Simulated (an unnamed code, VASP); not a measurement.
**NbTe: VASP beside the unnamed code**

The input INCAR:

```
PREC     = Accurate       # precision mode
ENCUT    = 500            # plane-wave cutoff, eV
EDIFF    = 1E-6           # SCF threshold, eV
ISMEAR   = -1             # smearing method
SIGMA    = 0.05           # smearing width, eV
LREAL    = F              # projectors in reciprocal space
LASPH    = T              # aspherical terms in the spheres
NELM     = 120            # most SCF steps
ALGO     = Normal         # electronic algorithm
ISIF     = 2              # what is computed and relaxed
LWAVE    = F              # write WAVECAR
LCHARG   = F              # write CHGCAR
NBANDS   = 16             # bands
GGA_COMPAT= F
```

The input KPOINTS:

```
Automatic mesh
0
Gamma
  10 10 9
```

Contents of POSCAR:

```
NbTe
1.0
    3.7029743866      0.0000000000      0.0000000000
   -1.8514871933      3.2068698884      0.0000000000
    0.0000000000      0.0000000000      3.6942110000
Te Nb
1 1
Direct
    0.6666666667      0.3333333333      0.0270693796
    0.0000000000      0.0000000000      0.5000000000
```

Input for the unnamed code:

```yaml
crystal:
  lattice:
    - [3.7029743866, 0.0, 0.0]
    - [-1.8514871933, 3.2068698884, 0.0]
    - [0.0, 0.0, 3.694211]
  atoms:
    - { symbol: Te, position: [0.6666666667, 0.3333333333, 0.0270693796] }
    - { symbol: Nb, position: [0.0, 0.0, 0.5] }
hamiltonian:
  xc: lda
  pseudopotentials:
    kind: all_electron
    lapw: { basis_error: 0.0003, muffin_tin_radii: { Te: 1.323, Nb: 1.323 } }
kpoints:
  mp_grid: { grid: [10, 10, 9] }
scf:
  occupations: { method: fermi_dirac, width: 0.05 }
  convergence: { dr2_threshold: 1.0e-09 }
output:
  eigenvalues: true
  forces: true
  stress: true
```

Alike in both runs: task single point; functional LDA; k mesh 10 × 10 × 9; occupations fermi-dirac, width 0.05 eV; no spin polarisation.

|  | VASP | unnamed code |
| --- | --- | --- |
| version | VASP 6.6.1 | unnamed code |
| potentials or method | VASP PAW LDA potentials, release 64 (Te, Nb_sv), cutoff 500 eV | all-electron LAPW, scalar-relativistic |

```tsv
	VASP	unnamed code	unnamed code less VASP
gap on the k mesh at the Fermi level (eV)	none	none	-
pressure (GPa)	-6.8	-6.8	+0.05
traceless stress, the component that is largest in VASP (GPa)	-0.85	-0.82	+0.028
rms of the force components (eV/Å)	0.509	0.508	-0.0007
```

LDA's correlation is that of Perdew and Zunger in VASP and of Perdew and Wang (1992) in the unnamed code. Atom by atom the forces differ by 0.001 eV/Å (rms over components). A gap of «none» marks a metal or a gap that the smearing closes. The unnamed code ran all-electron here, and VASP with PAW potentials.

Spin-orbit coupling is off throughout.

Cost of the runs:

|  | VASP | unnamed code |
| --- | --- | --- |
| wall time | not given | 48 s |
| run on | 1 core | 2 threads |
| processor | Intel Xeon Platinum 8259CL (Skylake/Cascade Lake) | Arm Neoverse V2 |
| launch command | `mpirun -np 1 vasp_std > vasp.out` | `dft run input.yaml --threads 2 --pin off --max-ram 5120MiB --backend cpu --events-out ev --progress --plain --runs-dir out` |

Each time is that of a single run on a shared host, so it is rough. A run may also have computed things that aren't shown. The unnamed code was a development build.
